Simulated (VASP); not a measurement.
# SiC (F-43m) in VASP: single point with HSE06

Aim: the single point of SiC with HSE06.

All numbers are computed with VASP 6.6.1; they aren't measurements. Logs are shortened: lines on timing, memory, paths and dates and some standing lists are left out, and cuts for length are marked.

## (1) The cell of the first run

It takes space group F-43m (No. 216, cubic). The conventional cell has a = 4.380 Å, b = 4.380 Å, c = 4.380 Å, α = 90.00°, β = 90.00°, γ = 90.00°. Within 2.5 Å of Si (site symmetry -43m) lie 4 C at 1.90 Å. Within 2.5 Å of C (site symmetry -43m) lie 4 Si at 1.90 Å.

## (2) Single point, HSE06

POSCAR reads:

```
SiC
1.0
    3.0969278908      0.0000000000      0.0000000000
    0.0000000000      4.3797173765      0.0000000000
    0.0000000000      0.0000000000      3.0969278908
Si C
2 2
Direct
    0.0000000000      0.0000000000      0.0000000000
    0.5000000000      0.5000000000      0.5000000000
    0.5000000000      0.2500000000      0.0000000000
    1.0000000000      0.7500000000      0.5000000000
```

INCAR.step1 reads:

```
PREC = Accurate ; ENCUT = 520
EDIFF = 1E-5 ; ISMEAR = 0
SIGMA = 0.01 ; LREAL = False
LASPH = True ; NELM = 120
ALGO = Normal ; ISIF = 2
LWAVE = True ; GGA = PE
NBANDS = 16 ; GGA_COMPAT = False
```

INCAR.step2 reads:

```
PREC = Accurate ; ENCUT = 520
EDIFF = 1E-6 ; ISMEAR = 0
SIGMA = 0.01 ; LREAL = False
LASPH = True ; NELM = 120
ALGO = Normal ; ISIF = 2
LWAVE = False ; LCHARG = True
GGA = PE ; LHFCALC = True
HFSCREEN = 0.2079 ; PRECFOCK = Normal
LELF = True ; LVHAR = True
ISTART = 1 ; NBANDS = 16
GGA_COMPAT = False
```

KPOINTS reads:

```
Automatic mesh
0
Gamma
  6 4 6
```

Potentials or basis: VASP PAW PBE potentials, release 64 (Si, C).

Run with:

```
$ cat potpaw_PBE.64/Si/POTCAR potpaw_PBE.64/C/POTCAR > POTCAR
$ cp INCAR.step1 INCAR
$ mpirun -np 1 vasp_std > vasp.out
$ cp INCAR.step2 INCAR
$ mpirun -np 1 vasp_std > vasp.out
```

OUTCAR:

```text
PREC = Accurate
   ENCUT = 520
   EDIFF = 1E-6
   ISMEAR = 0
   LREAL = False
   LASPH = True
   NELM = 120
   ISIF = 2
   GGA = PE
   LHFCALC = True
   HFSCREEN = 0.2079
   PRECFOCK = Normal
   ISTART = 1

 ion  position               nearest neighbor table
   1  0.000  0.000  0.000-   3 1.90   4 1.90   4 1.90   3 1.90   2 3.10   2 3.10   2 3.10   2 3.10
                             2 3.10   2 3.10   2 3.10   2 3.10
   2  0.500  0.500  0.500-   3 1.90   4 1.90   3 1.90   4 1.90   1 3.10   1 3.10   1 3.10   1 3.10
                             1 3.10   1 3.10   1 3.10   1 3.10
   3  0.500  0.250  0.000-   1 1.90   2 1.90   2 1.90   1 1.90
   4  0.000  0.750  0.500-   1 1.90   2 1.90   1 1.90   2 1.90

  LATTYP: Found a simple tetragonal cell.
 ALAT       =     3.0969278908
 C/A-ratio  =     1.4142135468

  Lattice vectors:

 A1 = (  -3.0969278908,   0.0000000000,   0.0000000000)
 A2 = (   0.0000000000,   0.0000000000,   3.0969278908)
 A3 = (   0.0000000000,   4.3797173765,   0.0000000000)

Analysis of symmetry for initial positions (statically):
=====================================================================
 Subroutine PRICEL returns following result:

  LATTYP: Found a face centered cubic cell.
 ALAT       =     4.3797174007

  Lattice vectors:

 A1 = (  -1.5484639454,   2.1898586883,   1.5484639454)
 A2 = (   0.0000000000,   0.0000000000,   3.0969278908)
 A3 = (   1.5484639454,   2.1898586883,   1.5484639454)

   2 primitive cells build up your supercell.

 Routine SETGRP: Setting up the symmetry group for a
 simple tetragonal supercell.

 Subroutine GETGRP returns: Found  8 space group operations
 (whereof  8 operations were pure point group operations)
 out of a pool of 16 trial point group operations.

The static configuration has the point symmetry D_2d.

Analysis of symmetry for dynamics (positions and initial velocities):
=====================================================================
 Subroutine PRICEL returns following result:

  LATTYP: Found a face centered cubic cell.
 ALAT       =     4.3797174007

  Lattice vectors:

 A1 = (  -1.5484639454,   2.1898586883,   1.5484639454)
 A2 = (   0.0000000000,   0.0000000000,   3.0969278908)
 A3 = (   1.5484639454,   2.1898586883,   1.5484639454)

   2 primitive cells build up your supercell.

 Routine SETGRP: Setting up the symmetry group for a
 simple tetragonal supercell.

 Subroutine GETGRP returns: Found  8 space group operations
 (whereof  8 operations were pure point group operations)
 out of a pool of 16 trial point group operations.

The dynamic configuration has the point symmetry D_2d.

 Subroutine INISYM returns: Found  8 space group operations
 (whereof  8 operations are pure point group operations),
 and found     2 'primitive' translations

----------------------------------------------------------------------------------------

                                     Primitive cell

  volume of cell :      21.0029

  direct lattice vectors                    reciprocal lattice vectors
    -1.548463945  2.189858688  1.548463945    -0.322900641  0.228325235  0.000000000
     0.000000000  0.000000000  3.096927891    -0.000000000 -0.228325235  0.322900641
     1.548463945  2.189858688  1.548463945     0.322900641  0.228325235 -0.000000000

  length of vectors
     3.096927874  3.096927891  3.096927874     0.395470905  0.395470905  0.395470905

  position of ions in fractional coordinates (direct lattice)
     0.000000000  0.000000000  0.000000000
     0.750000000  0.750000000  0.750000000

  ion indices of the primitive-cell ions
   primitive index   ion index
                 1           1
                 2           3

----------------------------------------------------------------------------------------

 KPOINTS: Automatic mesh

Automatic generation of k-mesh.
 Grid dimensions read from file:
 generate k-points for:    6    4    6

 Generating k-lattice:

  Cartesian coordinates                     Fractional coordinates (reciprocal lattice)
     0.053816773  0.000000000  0.000000000     0.166666667  0.000000000  0.000000000
     0.000000000  0.057081309  0.000000000     0.000000000  0.250000000  0.000000000
     0.000000000  0.000000000  0.053816773     0.000000000  0.000000000  0.166666667

  Length of vectors
     0.053816773  0.057081309  0.053816773

  Shift w.r.t. Gamma in fractional coordinates (k-lattice)
     0.000000000  0.000000000  0.000000000

 Subroutine IBZKPT returns following result:
 ===========================================

 Found     30 irreducible k-points:

 Following reciprocal coordinates:
            Coordinates               Weight
  0.000000  0.000000  0.000000      1.000000
  0.166667  0.000000  0.000000      4.000000
  0.333333  0.000000  0.000000      4.000000
  0.500000  0.000000  0.000000      2.000000
  0.000000  0.250000  0.000000      2.000000
  0.166667  0.250000  0.000000      8.000000
[... 16 lines left out ...]
  0.500000  0.000000  0.333333      4.000000
  0.333333  0.250000  0.333333      8.000000
 [... further k-points ...]
   k-points           NKPTS =     30   k-points in BZ     NKDIM =    144   number of bands    NBANDS=     16
   number of dos      NEDOS =    301   number of ions     NIONS =      4
   total plane-waves  NPLWV =  20736
   dimension x,y,z NGX =    24 NGY =   36 NGZ =   24
   dimension x,y,z NGXF=    48 NGYF=   72 NGZF=   48
   ions per type =               2   2
   NGX,Y,Z   is equivalent  to a cutoff of  12.88, 13.66, 12.88 a.u.
   NGXF,Y,Z  is equivalent  to a cutoff of  25.77, 27.33, 25.77 a.u.
 SYSTEM =  unknown system
   PREC   = accura    normal or accurate (medium, high low for compatibility)
   ISTART =      1    job   : 0-new  1-cont  2-samecut
   ICHARG =      0    charge: 1-file 2-atom 10-const
   ISPIN  =      1    spin polarized calculation?
   LNONCOLLINEAR =      F non collinear calculations
   LSORBIT =      F    spin-orbit coupling
   LASPH  =      T    aspherical Exc in radial PAW
   ENCUT  =  520.0 eV  38.22 Ry    6.18 a.u.   5.76  8.14  5.76*2*pi/ulx,y,z
   NELM   =    120;   NELMIN=  2; NELMDL=  0     # of ELM steps
   EDIFF  = 0.1E-05   stopping-criterion for ELM
   LREAL  =      F    real-space projection
   EDIFFG = 0.1E-04   stopping-criterion for IOM
   NSW    =      0    number of steps for IOM
   IBRION =     -1    ionic relax: 0-MD 1-quasi-New 2-CG
   NFREE  =      0    steps in history (QN), initial steepest desc. (CG)
   ISIF   =      2    stress and relaxation
   ISYM   =      3    0-nonsym 1-usesym 2-fastsym
   POTIM  = 0.5000    time-step for ionic-motion
   TEBEG  =    0.0;   TEEND  =   0.0 temperature during run
   PSTRESS=    0.0 pullay stress
   NELECT =      16.0000    total number of electrons
   NUPDOWN=      -1.0000    fix difference up-down
   EMIN   =  10.00;   EMAX   =-10.00  energy-range for DOS
   EFERMI =   0.00;   METHOD = LEGACY
   ISMEAR =     0;   SIGMA  =   0.01  broadening in eV -4-tet -1-fermi 0-gaus
   EFERMI_NEDOS =   21; number of points for ismear=-14 and -15
   IALGO  =     38    algorithm
   IMIX   =      1    mixing-type and parameters
     AMIX     =   0.40;   BMIX     =  1.00
     AMIX_MAG =   1.60;   BMIX_MAG =  1.00
  volume/ion in A,a.u.               =      10.50        70.87
  Fermi-wavevector in a.u.,A,eV,Ry     =   1.186712  2.242561 19.160892  1.408286
  Thomas-Fermi vector in A             =   2.322879
   LORBIT       =      0    0 simple, 1 ext, 2 COOP (PROOUT), +10 PAW based schemes
   GGA     = PE    functional components
   LHFCALC =     T    Hartree Fock is set to
   PRECFOCK=normal    Normal, Fast or Accurate (Low or Medium for compatibility)
   ENCUT4O =  -1.0   cutoff for four orbital integrals eV
   NKREDX  =     1    reduce k-point grid by
   NKREDY  =     1    reduce k-point grid by
   NKREDZ  =     1    reduce k-point grid by
   AEXX    =    0.2500 exact exchange contribution
   HFSCREEN=    0.2079 screening length (either q_TF or 0.3 A-1)
   HFSCREENC=   0.2079 screening length for correlation (either q_TF or 0.3 A-1)
   ENCUTFOCK=  -1.0 apply spherical cutoff to Coloumb kernel
   IVDW    =     0    specifies the selected vdW correction
   LEPSILON=     F    determine dielectric tensor
   LRPA    =     F    only Hartree local field effects (RPA)
 non-spin polarized calculation
 Gauss-broadening in eV      SIGMA  =   0.01
  energy-cutoff  :      520.00
  volume of cell :       42.01
 maximum number of plane-waves:      1176
 NGX is ok and might be reduce to    24

 number of electron      15.9999997 magnetization

 Free energy of the ion-electron system (eV)
  ---------------------------------------------------
  ext. energy  EPLUGINS =         0.00000000
  ---------------------------------------------------
  free energy    TOTEN  =       -34.82893971 eV

  energy without entropy =      -34.82893971  energy(sigma->0) =      -34.82893971

 E-fermi :   7.4013     XC(G=0):  -9.3070

 val. band max:        7.3319583304   @ k =   0.0000   0.0000   0.0000
 cond. band min:       9.5699985490   @ k =   0.5000   0.0000   0.5000
 fundamental gap:      2.2380402186
 Fermi energy:         7.4013193341

 k-point     1 :       0.0000    0.0000    0.0000
  band No.  band energies     occupation
      1      -9.5328      2.00000
      2      -4.1962      2.00000
      3      -1.1596      2.00000
      4       3.8617      2.00000
      5       3.8617      2.00000
      6       7.3300      2.00000
[... 8 lines left out ...]
     15      23.0797      0.00000
     16      23.0797      0.00000

 k-point     2 :       0.1667    0.0000    0.0000
  band No.  band energies     occupation
      1      -9.1452      2.00000
      2      -4.1276      2.00000
      3      -0.8677      2.00000
      4       2.2341      2.00000
      5       4.1558      2.00000
      6       5.7380      2.00000
[... 8 lines left out ...]
     15      21.1977      0.00000
     16      21.8417      0.00000

 k-point     3 :       0.3333    0.0000    0.0000
  band No.  band energies     occupation
      1      -8.0146      2.00000
      2      -4.6028      2.00000
      3      -0.3393      2.00000
      4       1.2660      2.00000
      5       3.0638      2.00000
      6       4.7160      2.00000
[... 8 lines left out ...]
     15      19.5672      0.00000
     16      20.3498      0.00000

 k-point     4 :       0.5000    0.0000    0.0000
  band No.  band energies     occupation
      1      -6.2939      2.00000
      2      -6.2939      2.00000
      3       0.8385      2.00000
      4       0.8385      2.00000
      5       2.6539      2.00000
      6       2.6539      2.00000
[... 8 lines left out ...]
     15      18.5802      0.00000
     16      18.5802      0.00000

 k-point     5 :       0.0000    0.2500    0.0000
  band No.  band energies     occupation
      1      -9.0964      2.00000
      2      -5.8386      2.00000
      3       0.8158      2.00000
      4       4.2217      2.00000
      5       4.2217      2.00000
      6       6.1198      2.00000
[... 8 lines left out ...]
     15      20.1185      0.00000
     16      21.8016      0.00000

 k-point     6 :       0.1667    0.2500    0.0000
  band No.  band energies     occupation
      1      -8.7159      2.00000
      2      -5.5732      2.00000
      3       0.4060      2.00000
      4       3.1920      2.00000
      5       4.0714      2.00000
      6       4.4968      2.00000
[... 8 lines left out ...]
     15      20.1043      0.00000
     16      20.4121      0.00000
[... 267 lines left out ...]
 k-point    21 :       0.5000    0.5000    0.1667
  band No.  band energies     occupation
      1      -5.4221      2.00000
      2      -5.4221      2.00000
      3      -1.5788      2.00000
      4      -1.5788      2.00000
      5       4.5778      2.00000
      6       4.5778      2.00000
[... 8 lines left out ...]
     15      19.9159      0.00000
     16      19.9159      0.00000

 k-point    22 :       0.3333    0.0000    0.3333
  band No.  band energies     occupation
      1      -6.5552      2.00000
      2      -4.0246      2.00000
      3      -0.6119      2.00000
      4       1.7713      2.00000
      5       2.4703      2.00000
      6       2.6551      2.00000
[... 8 lines left out ...]
     15      21.0287      0.00000
     16      21.0289      0.00000

 k-point    23 :       0.5000    0.0000    0.3333
  band No.  band energies     occupation
      1      -4.9988      2.00000
      2      -4.9988      2.00000
      3      -0.0738      2.00000
      4      -0.0738      2.00000
      5       3.5095      2.00000
      6       3.5095      2.00000
[... 8 lines left out ...]
     15      22.4692      0.00000
     16      22.4692      0.00000

 k-point    24 :       0.3333    0.2500    0.3333
  band No.  band energies     occupation
      1      -6.2051      2.00000
      2      -4.3384      2.00000
      3      -0.4565      2.00000
      4       1.1808      2.00000
      5       1.2402      2.00000
      6       3.4709      2.00000
[... 8 lines left out ...]
     15      20.7724      0.00000
     16      20.9114      0.00000

 [... further k-points ...]

------------------------ aborting loop because EDIFF is reached ----------------------------------------

  FORCE on cell =-STRESS in cart. coord.  units (eV):
  Direction    XX          YY          ZZ          XY          YZ          ZX
  --------------------------------------------------------------------------------------
  -------------------------------------------------------------------------------------
  Total       -1.3153866     -1.3579037     -1.3153866      0.0000000      0.0000000      0.0000000
  in kB      -50.1713422    -51.7930270    -50.1713422      0.0000000      0.0000000      0.0000000
  external PRESSURE =     -50.7119038 kB  Pullay stress =       0.0000000 kB

 VOLUME and BASIS-vectors are now :
 -----------------------------------------------------------------------------
  energy-cutoff  :      520.00
  volume of cell :       42.01
      direct lattice vectors                 reciprocal lattice vectors
     3.096927891  0.000000000  0.000000000     0.322900641  0.000000000  0.000000000
     0.000000000  4.379717377  0.000000000     0.000000000  0.228325235  0.000000000
     0.000000000  0.000000000  3.096927891     0.000000000  0.000000000  0.322900641

 POSITION                                       TOTAL-FORCE (eV/Angst)
 -----------------------------------------------------------------------------------
      0.00000      0.00000      0.00000         0.000000      0.000000     -0.000000
      1.54846      2.18986      1.54846        -0.000000     -0.000000      0.000000
      1.54846      1.09493      0.00000        -0.000000     -0.000000      0.000000
      0.00000      3.28479      1.54846        -0.000000     -0.000000      0.000000
 -----------------------------------------------------------------------------------
    total drift:                               -0.000004      0.000000     -0.000000

  FREE ENERGIE OF THE ION-ELECTRON SYSTEM (eV)
  ---------------------------------------------------
  free  energy   TOTEN  =       -34.8289397059 eV

  energy  without entropy=      -34.8289397059  energy(sigma->0) =      -34.82893971
```

Run time: 76 min. Hardware: 1 thread of Intel Xeon 8259CL, shared host; peak memory 0.27 GiB.

Results:

```yaml
Free_energy: -34.8289 eV
Pressure: -5.1 GPa
Band_gap_on_the_k_mesh: 2.24 eV
```

Caveat: the cell stands under tension; the PAW data sets were made with another functional, which shifts forces and pressure a little.
